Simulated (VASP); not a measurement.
**BP: single point with PBEsol+D4**

System: BP, a slab with vacuum.

```
CELL_PARAMETERS angstrom
3.19049 0.00000 0.00000
-1.59524 2.76304 0.00000
0.00000 0.00000 21.40000
ATOMIC_POSITIONS crystal
B 0.33333 0.66667 0.65910
P 0.66667 0.33333 0.65847
```

| Quantity | Value |
| --- | --- |
| Program | VASP 6.6.1 |
| Task | single point |
| Functional | PBEsol |
| Dispersion | D4 |
| Potentials or basis | VASP PAW PBE potentials, release 64 (B, P) |
| Cutoff | 420 eV |
| k mesh | 12 × 12 × 1 |
| Occupations | gaussian, width 0.04 eV |
| Spin | no spin polarisation |
| Dipole correction | yes |
| Further INCAR settings | ALGO = Normal; EDIFF = 1e-06; NBANDS = 11; NELMDL = -8 |

The largest force is 0.035 eV/Å, the band gap on the k mesh is 0.86 eV and the dispersion energy per atom is -0.070 eV.

Forces on the atoms (eV/Å):
```
B    0.000  0.000 -0.035
P    0.000  0.000  0.035
```

Levels at points of the mesh, in eV from the valence-band top:
| k point | band 2 | band 3 | band 4 | band 5 | band 6 | band 7 |
| --- | --- | --- | --- | --- | --- | --- |
| (0.00, 0.00, 0.00) | -4.26 | -1.61 | -1.61 | 3.81 | 4.70 | 4.70 |
| (0.50, 0.00, 0.00) | -8.38 | -3.64 | -1.09 | 1.43 | 2.87 | 7.92 |

Wall time 36 s on 1 thread of AMD EPYC 9R45 96-Core Processor (Zen 5), on a shared host, peak memory 0.23 GiB.

Caveat: the PAW data sets were made with another functional, which shifts forces and pressure a little.
